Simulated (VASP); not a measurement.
Input of a VASP 6.6.1 run:

Contents of INCAR:

```
SYSTEM = K7F8
  PREC = Accurate
  ENCUT = 520
  EDIFF = 1E-6
  ISMEAR = 0
  SIGMA = 0.05
  LREAL = .FALSE.
  LASPH = .TRUE.
  NELM = 120
  ALGO = Normal
  ISIF = 2
  LWAVE = .FALSE.
  LCHARG = .TRUE.
  GGA = PE
  LELF = .TRUE.
  LVHAR = .TRUE.
  NBANDS = 72
  NELECT = 120.0
  GGA_COMPAT = .FALSE.
```

Contents of KPOINTS:

```
Automatic mesh
0
G
  4 4 4
  0 0 0
```

Contents of POSCAR:

```
K7F8
1.0
    0.0000000000      5.4191884945     -5.4191884945
    5.4191884945      5.4191884945      0.0000000000
    5.4191884945      0.0000000000     -5.4191884945
K F
7 8
Direct
    0.5000000000     -0.2500000000      0.0000000000
    1.0000000000      0.5000000000      0.0000000000
    1.0000000000      0.0000000000      0.0000000000
    0.5000000000      0.5000000000      0.5000000000
    0.5000000000      0.0000000000      0.5000000000
    1.0000000000      0.5000000000      0.5000000000
    1.0000000000      0.0000000000      0.5000000000
    0.2374921466      0.7500000046      0.2625078534
    0.2374921466      0.2499999954      0.2625078534
    0.7562539244      0.7437460756      0.2562539244
    0.7562539290      0.2437460710      0.2562539290
    0.2437460710      0.7562539290      0.7437460710
    0.2437460756      0.2562539244      0.7437460756
    0.7625078534      0.7500000046      0.7374921466
    0.7625078534      0.2499999954      0.7374921466
```

Potentials or basis: VASP PAW PBE potentials, release 64 (K_sv, F).

Launch:

```console
$ cat potpaw_PBE.64/K_sv/POTCAR potpaw_PBE.64/F/POTCAR > POTCAR
$ mpirun -np 1 vasp_std > vasp.out
```

What does it give for the largest force?

4.368 eV/Å.

Forces in eV/Å, atoms in the order of the input:
```
K    0.000  0.000  0.000
K   -0.201  0.201 -0.531
K    0.201 -0.201  0.531
K    0.201 -0.201 -0.531
K   -0.201  0.201  0.531
K   -0.193 -0.193  0.000
K    0.193  0.193  0.000
F    3.088 -3.088  0.000
F    0.228 -0.228  0.000
F   -0.117 -0.117  0.047
F    0.117  0.117  0.047
F    0.117  0.117 -0.047
F   -0.117 -0.117 -0.047
F   -3.088  3.088  0.000
F   -0.228  0.228  0.000
```

Caveat: the cell carries a net charge on a neutralising background, which shifts energy and pressure.

Time and hardware: the PBE single point behind this (15 atoms in its input) needed 20 min of wall time on one MPI rank of virtual AMD Turin. The host was shared, so the time is rough.
